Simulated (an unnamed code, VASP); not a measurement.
## One calculation of CoSi2, two programs

File INCAR:

```
SYSTEM = CoSi2
ALGO = Normal ; EDIFF = 1E-6
ENCUT = 520 ; GGA = PE
ISIF = 2 ; ISMEAR = 0
LASPH = .TRUE. ; LCHARG = .FALSE.
LREAL = .FALSE. ; LWAVE = .FALSE.
NBANDS = 16 ; NELM = 100
PREC = Accurate ; SIGMA = 0.15
```

Contents of KPOINTS:

```
k-points
0
G
  16 16 16
  0 0 0
```

POSCAR

```
CoSi2
1.0
    0.0000000000      2.6129405832      2.6799390597
    2.6129405832      0.0000000000      2.6799390597
    2.6129405832      2.6129405832      0.0000000000
Co Si
1 2
Direct
    0.0000000000      0.0000000000      0.0000000000
    0.2500000000      0.2500000000      0.2500000000
    0.7500000000      0.7500000000      0.7500000000
```

Input for the unnamed code:

```yaml
crystal:
  lattice:
    - [0.0, 2.6129405832, 2.6799390597]
    - [2.6129405832, 0.0, 2.6799390597]
    - [2.6129405832, 2.6129405832, 0.0]
  atoms:
    - { symbol: Co, position: [0.0, 0.0, 0.0] }
    - { symbol: Si, position: [0.25, 0.25, 0.25] }
    - { symbol: Si, position: [0.75, 0.75, 0.75] }
basis:
  ecutwfc: 420
kpoints:
  mp_grid: { grid: [16, 16, 16] }
hamiltonian:
  xc: pbe
scf:
  occupations: { method: gaussian, width: 0.15 }
output:
  forces: true
  stress: true
  eigenvalues: true
  write_density: true
  write_potential: true
  elf: true
  volumetric_format: npy
```

Change from the starting cell: strain -0.025 along x and y, +0.000 along z, atoms carried along.

Alike in both runs: task single point; functional PBE; k mesh 16 × 16 × 16; occupations gaussian, width 0.15 eV; no spin polarisation.

|  | VASP | unnamed code |
| --- | --- | --- |
| version | VASP 6.6.1 | unnamed code |
| potentials or method | VASP PAW PBE potentials, release 64 (Co, Si) | scalar-relativistic, plane waves, PAW |
| plane-wave cutoff (eV) | 520 | 420 |
| valence electrons in the cell | 17 | 25 |

|  | VASP | unnamed code | unnamed code less VASP |
| --- | --- | --- | --- |
| gap on the k mesh at the Fermi level (eV) | none | none | - |
| pressure (GPa) | 10.1 | 10.2 | +0.16 |
| traceless stress, the component that is largest in VASP (GPa) | -1.65 | -1.65 | -0.002 |

A gap of «none» marks a metal or a gap that the smearing closes. VASP's potentials hold 17 valence electrons a cell and the unnamed code's 25, so a difference there can come from the potentials and not from the codes.

Cost of the runs:

|  | unnamed code | VASP |
| --- | --- | --- |
| wall time | 21 s | not given |
| run on | 2 threads | 1 core |
| processor | Intel Xeon at 2.5 GHz (Skylake/Cascade Lake) | Intel Xeon 6975P-C (Granite Rapids) |
| launch command | `dft run input.yaml --threads 2 --pin off --max-ram 5120MiB --backend cpu --events-out ev --progress --plain --runs-dir out` | `mpirun -np 1 vasp_std > vasp.out` |

Each run was timed once on a host shared with other jobs, which can slow it. A time includes anything else that the run computed. The unnamed code was a development build. These times show the scale of the cost.
